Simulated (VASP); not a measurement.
# Pr4O (Pm-3m) in VASP: single point with PBE

Aim: the single point of Pr4O with PBE.

Program: VASP 6.6.1. These are calculated values, not measurements. Logs are shortened: lines on timing, memory, paths and dates and some standing lists are left out, and cuts for length are marked.

## (1) The cell of the first run

Symmetry: Pm-3m, No. 221, cubic system. The conventional cell has a = 4.853 Å, b = 4.853 Å, c = 4.853 Å, α = 90.00°, β = 90.00°, γ = 90.00°. Within 3.2 Å of Pr (site symmetry 4/mmm) lie 2 O at 2.43 Å. Pr (site symmetry m-3m) has 12 Pr at 3.43 Å and 8 O at 4.20 Å within 4.5 Å. Within 3.2 Å of O (site symmetry m-3m) lie 6 Pr at 2.43 Å.

## (2) Single point, PBE

Input file INCAR:

```
  PREC = Accurate
  ENCUT = 520
  EDIFF = 1E-6
  ISMEAR = 0
  SIGMA = 0.1
  LREAL = F
  LASPH = T
  NELM = 80
  ALGO = Normal
  ISIF = 2
  LWAVE = F
  LCHARG = F
  GGA = PE
  NBANDS = 37
```

Input file KPOINTS:

```
Automatic mesh
0
Gamma
  4 4 4
```

Input file POSCAR:

```
Pr4O
1.0
    4.8531196200      0.0000000000      0.0000000000
    0.0000000000      4.8531196200      0.0000000000
    0.0000000000      0.0000000000      4.8531196200
Pr O
4 1
Direct
    0.0000000000      0.5000000000      0.5000000000
    0.5000000000      0.5000000000      0.0000000000
    0.5000000000      0.0000000000      0.5000000000
    0.0000000000      0.0000000000      0.0000000000
    0.5000000000      0.5000000000      0.5000000000
```

Potentials or basis: VASP PAW PBE potentials, release 64 (Pr, O).

Command:

```sh
> cat potpaw_PBE.64/Pr/POTCAR potpaw_PBE.64/O/POTCAR > POTCAR
> mpirun -np 1 vasp_std > vasp.out
```

OUTCAR:

```text
PREC = Accurate
   ENCUT = 520
   EDIFF = 1E-6
   ISMEAR = 0
   LREAL = F
   LASPH = T
   NELM = 80
   ISIF = 2
   GGA = PE

 ion  position               nearest neighbor table
   1  0.000  0.500  0.500-   5 2.43   5 2.43   4 3.43   2 3.43   2 3.43   4 3.43   3 3.43   4 3.43
                             4 3.43   2 3.43   3 3.43   3 3.43   2 3.43   3 3.43
   2  0.500  0.500  0.000-   5 2.43   5 2.43   4 3.43   1 3.43   1 3.43   3 3.43   3 3.43   3 3.43
                             4 3.43   3 3.43   1 3.43   4 3.43   1 3.43   4 3.43
   3  0.500  0.000  0.500-   5 2.43   5 2.43   4 3.43   1 3.43   2 3.43   4 3.43   1 3.43   2 3.43
                             2 3.43   2 3.43   1 3.43   4 3.43   4 3.43   1 3.43
   4  0.000  0.000  0.000-   1 3.43   2 3.43   3 3.43   1 3.43   3 3.43   1 3.43   2 3.43   1 3.43
                             2 3.43   3 3.43   3 3.43   2 3.43
   5  0.500  0.500  0.500-   1 2.43   2 2.43   3 2.43   2 2.43   3 2.43   1 2.43

  LATTYP: Found a simple cubic cell.
 ALAT       =     4.8531196200

  Lattice vectors:

 A1 = (   4.8531196200,   0.0000000000,   0.0000000000)
 A2 = (   0.0000000000,   4.8531196200,   0.0000000000)
 A3 = (   0.0000000000,   0.0000000000,   4.8531196200)

Analysis of symmetry for initial positions (statically):
=====================================================================
 Subroutine PRICEL returns:
 Original cell was already a primitive cell.

 Routine SETGRP: Setting up the symmetry group for a
 simple cubic supercell.

 Subroutine GETGRP returns: Found 48 space group operations
 (whereof 48 operations were pure point group operations)
 out of a pool of 48 trial point group operations.

The static configuration has the point symmetry O_h .

Analysis of symmetry for dynamics (positions and initial velocities):
=====================================================================
 Subroutine PRICEL returns:
 Original cell was already a primitive cell.

 Routine SETGRP: Setting up the symmetry group for a
 simple cubic supercell.

 Subroutine GETGRP returns: Found 48 space group operations
 (whereof 48 operations were pure point group operations)
 out of a pool of 48 trial point group operations.

The dynamic configuration has the point symmetry O_h .

 Subroutine INISYM returns: Found 48 space group operations
 (whereof 48 operations are pure point group operations),
 and found     1 'primitive' translations

----------------------------------------------------------------------------------------

                                     Primitive cell

  volume of cell :     114.3044

  direct lattice vectors                    reciprocal lattice vectors
     4.853119620  0.000000000  0.000000000     0.206053029  0.000000000  0.000000000
     0.000000000  4.853119620  0.000000000     0.000000000  0.206053029  0.000000000
     0.000000000  0.000000000  4.853119620     0.000000000  0.000000000  0.206053029

  length of vectors
     4.853119620  4.853119620  4.853119620     0.206053029  0.206053029  0.206053029

  position of ions in fractional coordinates (direct lattice)
     0.000000000  0.500000000  0.500000000
     0.500000000  0.500000000  0.000000000
     0.500000000  0.000000000  0.500000000
     0.000000000  0.000000000  0.000000000
     0.500000000  0.500000000  0.500000000

  ion indices of the primitive-cell ions
   primitive index   ion index
                 1           1
                 2           2
                 3           3
                 4           4
                 5           5

----------------------------------------------------------------------------------------

 KPOINTS: Automatic mesh

Automatic generation of k-mesh.
 Grid dimensions read from file:
 generate k-points for:    4    4    4

 Generating k-lattice:

  Cartesian coordinates                     Fractional coordinates (reciprocal lattice)
     0.051513257  0.000000000  0.000000000     0.250000000  0.000000000  0.000000000
     0.000000000  0.051513257  0.000000000     0.000000000  0.250000000  0.000000000
     0.000000000  0.000000000  0.051513257     0.000000000  0.000000000  0.250000000

  Length of vectors
     0.051513257  0.051513257  0.051513257

  Shift w.r.t. Gamma in fractional coordinates (k-lattice)
     0.000000000  0.000000000  0.000000000

 Subroutine IBZKPT returns following result:
 ===========================================

 Found     10 irreducible k-points:

 Following reciprocal coordinates:
            Coordinates               Weight
  0.000000  0.000000  0.000000      1.000000
  0.250000  0.000000  0.000000      6.000000
  0.500000  0.000000  0.000000      3.000000
  0.250000  0.250000  0.000000     12.000000
  0.500000  0.250000  0.000000     12.000000
  0.500000  0.500000  0.000000      3.000000
  0.250000  0.250000  0.250000      8.000000
  0.500000  0.250000  0.250000     12.000000
  0.500000  0.500000  0.250000      6.000000
  0.500000  0.500000  0.500000      1.000000
   k-points           NKPTS =     10   k-points in BZ     NKDIM =     10   number of bands    NBANDS=     37
   number of dos      NEDOS =    301   number of ions     NIONS =      5
   total plane-waves  NPLWV =  46656
   dimension x,y,z NGX =    36 NGY =   36 NGZ =   36
   dimension x,y,z NGXF=    72 NGYF=   72 NGZF=   72
   ions per type =               4   1
   NGX,Y,Z   is equivalent  to a cutoff of  12.33, 12.33, 12.33 a.u.
   NGXF,Y,Z  is equivalent  to a cutoff of  24.66, 24.66, 24.66 a.u.
 SYSTEM =  unknown system
   PREC   = accura    normal or accurate (medium, high low for compatibility)
   ISTART =      0    job   : 0-new  1-cont  2-samecut
   ICHARG =      2    charge: 1-file 2-atom 10-const
   ISPIN  =      1    spin polarized calculation?
   LNONCOLLINEAR =      F non collinear calculations
   LSORBIT =      F    spin-orbit coupling
   LASPH  =      T    aspherical Exc in radial PAW
   ENCUT  =  520.0 eV  38.22 Ry    6.18 a.u.   9.02  9.02  9.02*2*pi/ulx,y,z
   NELM   =     80;   NELMIN=  2; NELMDL= -5     # of ELM steps
   EDIFF  = 0.1E-05   stopping-criterion for ELM
   LREAL  =      F    real-space projection
   EDIFFG = 0.1E-04   stopping-criterion for IOM
   NSW    =      0    number of steps for IOM
   IBRION =     -1    ionic relax: 0-MD 1-quasi-New 2-CG
   NFREE  =      0    steps in history (QN), initial steepest desc. (CG)
   ISIF   =      2    stress and relaxation
   ISYM   =      2    0-nonsym 1-usesym 2-fastsym
   POTIM  = 0.5000    time-step for ionic-motion
   TEBEG  =    0.0;   TEEND  =   0.0 temperature during run
   PSTRESS=    0.0 pullay stress
   NELECT =      58.0000    total number of electrons
   NUPDOWN=      -1.0000    fix difference up-down
   EMIN   =  10.00;   EMAX   =-10.00  energy-range for DOS
   EFERMI =   0.00;   METHOD = LEGACY
   ISMEAR =     0;   SIGMA  =   0.10  broadening in eV -4-tet -1-fermi 0-gaus
   EFERMI_NEDOS =   21; number of points for ismear=-14 and -15
   IALGO  =     38    algorithm
   IMIX   =      4    mixing-type and parameters
     AMIX     =   0.40;   BMIX     =  1.00
     AMIX_MAG =   1.60;   BMIX_MAG =  1.00
  volume/ion in A,a.u.               =      22.86       154.27
  Fermi-wavevector in a.u.,A,eV,Ry     =   1.305759  2.467528 23.198037  1.705008
  Thomas-Fermi vector in A             =   2.436607
   LORBIT       =      0    0 simple, 1 ext, 2 COOP (PROOUT), +10 PAW based schemes
   GGA     = PE    functional components
   LHFCALC =     F    Hartree Fock is set to
   AEXX    =    0.0000 exact exchange contribution
   IVDW    =     0    specifies the selected vdW correction
   LEPSILON=     F    determine dielectric tensor
   LRPA    =     F    only Hartree local field effects (RPA)
 non-spin polarized calculation
 Gauss-broadening in eV      SIGMA  =   0.10
  energy-cutoff  :      520.00
  volume of cell :      114.30
 maximum number of plane-waves:      3112
   NGX = 19   NGY = 19   NGZ = 19

 number of electron      57.9999988 magnetization

 Free energy of the ion-electron system (eV)
  ---------------------------------------------------
  ext. energy  EPLUGINS =         0.00000000
  ---------------------------------------------------
  free energy    TOTEN  =       -30.84901698 eV

  energy without entropy =      -30.66116467  energy(sigma->0) =      -30.75509082

 E-fermi :   8.0338     XC(G=0): -11.2032

 val. band max:        8.0319533858   @ k =   0.2500   0.2500   0.0000
 cond. band min:       8.0599973199   @ k =   0.5000   0.2500   0.0000
 fundamental gap:      0.0280439341
 Fermi energy:         8.0338213472

 k-point     1 :       0.0000    0.0000    0.0000
  band No.  band energies     occupation
      1     -27.8611      2.00000
      2     -27.3987      2.00000
      3     -27.3987      2.00000
      4     -27.3589      2.00000
      5     -11.4745      2.00000
      6     -10.7944      2.00000
[... 29 lines left out ...]
     36       8.2510      0.00213
     37       8.2511      0.00212

 k-point     2 :       0.2500    0.0000    0.0000
  band No.  band energies     occupation
      1     -27.7948      2.00000
      2     -27.4607      2.00000
      3     -27.3979      2.00000
      4     -27.3653      2.00000
      5     -12.0753      2.00000
      6     -10.6381      2.00000
[... 29 lines left out ...]
     36       8.2371      0.00404
     37       8.2389      0.00373

 k-point     3 :       0.5000    0.0000    0.0000
  band No.  band energies     occupation
      1     -27.6534      2.00000
      2     -27.6044      2.00000
      3     -27.3972      2.00000
      4     -27.3651      2.00000
      5     -12.4105      2.00000
      6     -10.3268      2.00000
[... 29 lines left out ...]
     36       8.2447      0.00286
     37       8.3035      0.00014
[... 201 lines left out ...]
 k-point     9 :       0.5000    0.5000    0.2500
  band No.  band energies     occupation
      1     -27.5210      2.00000
      2     -27.5178      2.00000
      3     -27.5178      2.00000
      4     -27.4483      2.00000
      5     -13.4254      2.00000
      6     -10.6111      2.00000
[... 29 lines left out ...]
     36       8.1779      0.04163
     37       8.3190      0.00006

 k-point    10 :       0.5000    0.5000    0.5000
  band No.  band energies     occupation
      1     -27.5165      2.00000
      2     -27.5165      2.00000
      3     -27.5165      2.00000
      4     -27.4470      2.00000
      5     -13.6855      2.00000
      6     -10.8174      2.00000
[... 29 lines left out ...]
     36       8.1614      0.07124
     37       8.3088      0.00010

------------------------ aborting loop because EDIFF is reached ----------------------------------------

  FORCE on cell =-STRESS in cart. coord.  units (eV):
  Direction    XX          YY          ZZ          XY          YZ          ZX
  --------------------------------------------------------------------------------------
  -------------------------------------------------------------------------------------
  Total       -1.0906392     -1.0906392     -1.0906392      0.0000000      0.0000000     -0.0000000
  in kB      -15.2872263    -15.2872263    -15.2872263      0.0000000      0.0000000     -0.0000000
  external PRESSURE =     -15.2872263 kB  Pullay stress =       0.0000000 kB

 VOLUME and BASIS-vectors are now :
 -----------------------------------------------------------------------------
  energy-cutoff  :      520.00
  volume of cell :      114.30
      direct lattice vectors                 reciprocal lattice vectors
     4.853119620  0.000000000  0.000000000     0.206053029  0.000000000  0.000000000
     0.000000000  4.853119620  0.000000000     0.000000000  0.206053029  0.000000000
     0.000000000  0.000000000  4.853119620     0.000000000  0.000000000  0.206053029

 POSITION                                       TOTAL-FORCE (eV/Angst)
 -----------------------------------------------------------------------------------
      0.00000      2.42656      2.42656         0.000000      0.000000      0.000000
      2.42656      2.42656      0.00000         0.000000      0.000000      0.000000
      2.42656      0.00000      2.42656         0.000000      0.000000      0.000000
      0.00000      0.00000      0.00000         0.000000      0.000000      0.000000
      2.42656      2.42656      2.42656         0.000000      0.000000      0.000000
 -----------------------------------------------------------------------------------
    total drift:                                0.000000      0.000000      0.000000

  FREE ENERGIE OF THE ION-ELECTRON SYSTEM (eV)
  ---------------------------------------------------
  free  energy   TOTEN  =       -30.8490169792 eV

  energy  without entropy=      -30.6611646685  energy(sigma->0) =      -30.75509082
```

It took 2.3 min on 1 thread of Intel Xeon Platinum 8488C (Sapphire Rapids), shared host; peak memory 0.21 GiB.

Results:

```yaml
Free_energy: -30.8490 eV
Pressure: -1.5 GPa
Band_gap_on_the_k_mesh: zero (band 29 reaches 8.15 eV, above the bottom of band 30 at 7.97 eV)
```

Caveat: spin-orbit coupling is left out, which moves the levels of the heavy elements; the run has no spin polarisation; without U or exact exchange the f levels are misplaced, which can close gaps and shift moments and volumes. Spin polarisation is off, so any magnetic state and its effect on volume and gap are missing.
